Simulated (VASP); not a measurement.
A run of VASP 6.6.1 is set up as follows.

Contents of INCAR:

```
SYSTEM = BaAl2B4
PREC = Accurate ; ENCUT = 1230
EDIFF = 1E-7 ; ISMEAR = 0
SIGMA = 0.1 ; LREAL = .FALSE.
LASPH = .TRUE. ; NELM = 120
ALGO = Normal ; ISIF = 3
LWAVE = .FALSE. ; LCHARG = .FALSE.
GGA = PE ; IBRION = 2
NSW = 90 ; EDIFFG = -0.04
GGA_COMPAT = .FALSE. ; NELMIN = 4
```

File KPOINTS:

```
Automatic mesh
0
G
  6 6 4
  0 0 0
```

The input POSCAR:

```
BaAl2B4
1.0
    3.9558352900      0.0000000000      0.0000000000
   -1.9779176500      3.4258538600      0.0000000000
    0.0000000000      0.0000000000      7.0478297200
Ba Al B
1 2 4
Direct
    0.0000000000      0.0000000000      0.0000000000
    0.0000000000      0.0000000000      0.6540345700
    0.0000000000      0.0000000000      0.3459654300
    0.3333333300      0.6666666700      0.9271265000
    0.6666666700      0.3333333300      0.9271265000
    0.6666666700      0.3333333300      0.0728735000
    0.3333333300      0.6666666700      0.0728735000
```

Potentials or basis: VASP PAW PBE potentials, release 64 (Ba_sv, Al, B_h).

Launch:

```sh
$ cat potpaw_PBE.64/Ba_sv/POTCAR potpaw_PBE.64/Al/POTCAR potpaw_PBE.64/B_h/POTCAR > POTCAR
$ mpirun -np 1 vasp_std > vasp.out
```

Q: What does it give for the space group after relaxing (to 0.1 Å)?

A: P6/mmm (No. 191).

Q: Predict the relaxed cell.

A: a = 3.197 Å, b = 3.197 Å, c = 10.307 Å, α = 90.00°, β = 90.00°, γ = 120.00°.

Q: Estimate the band gap on the k mesh.

A: Zero (bands 14 and 15 overlap by 2.63 eV).

Stress tensor (GPa, compression positive):
```
-0.25  0.00  0.00
 0.00 -0.25  0.00
 0.00  0.00  0.00
```

Caveat: a cell axis changed by over 15 % at a fixed basis, so the end point is rough; spin-orbit coupling is left out, which moves the levels of the heavy elements.

The PBE cell relaxation behind this (7 atoms in its input) took 27 min of wall time on one MPI rank of Intel Xeon 6975P-C (Granite Rapids). The host was shared with other jobs, which can slow a run.
